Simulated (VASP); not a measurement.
**TiCo: single point with PBEsol**

TiCo:

```xyz
2
Lattice="2.9278 0.0000 0.0000 0.0000 2.9278 0.0000 0.0000 0.0000 2.9278" Properties=species:S:1:pos:R:3 pbc="T T T"
Co    1.4639    1.4639    1.4639
Ti    0.0000    0.0000    0.0000
```

- Program: VASP 6.6.1
- Task: single point
- Functional: PBEsol
- Potentials or basis: VASP PAW PBE potentials, release 64 (Co, Ti_sv)
- Cutoff: 520 eV
- k mesh: 9 × 9 × 9
- Occupations: fermi-dirac, width 0.05 eV
- Spin: collinear spin, ferromagnetic start
- Starting moments: [2.0, 1.0] μB
- Dipole correction: no
- Further INCAR settings: ALGO = Normal; EDIFF = 1e-06; NBANDS = 22

- Pressure: 1.4 GPa
- Net moment: 0.56 μB per cell
- Site moments: Co +0.60; Ti -0.02 μB
- Valence electrons inside the program's atomic spheres: Co 8.40; Ti 10.38

Levels at points of the mesh, in eV from the Fermi level:
Spin up:
```
           k point  band 8  band 9  band 10  band 11  band 12  band 13
(0.00, 0.00, 0.00)   -1.83   -1.83    -1.83     0.61     0.61     2.89
```
Spin down:
| k point | band 7 | band 8 | band 9 | band 10 | band 11 | band 12 | band 13 | band 14 |
| --- | --- | --- | --- | --- | --- | --- | --- | --- |
| (0.00, 0.00, 0.00) | -3.96 | -1.46 | -1.46 | -1.46 | 0.95 | 0.95 | 2.96 | 2.96 |

It took 40 s on 1 thread of Intel(R) Xeon(R) Platinum 8259CL CPU @ 2.50GHz (Skylake/Cascade Lake), with other jobs on the host, peak memory 0.16 GiB.

Caveat: the PAW data sets were made with another functional, which shifts forces and pressure a little.
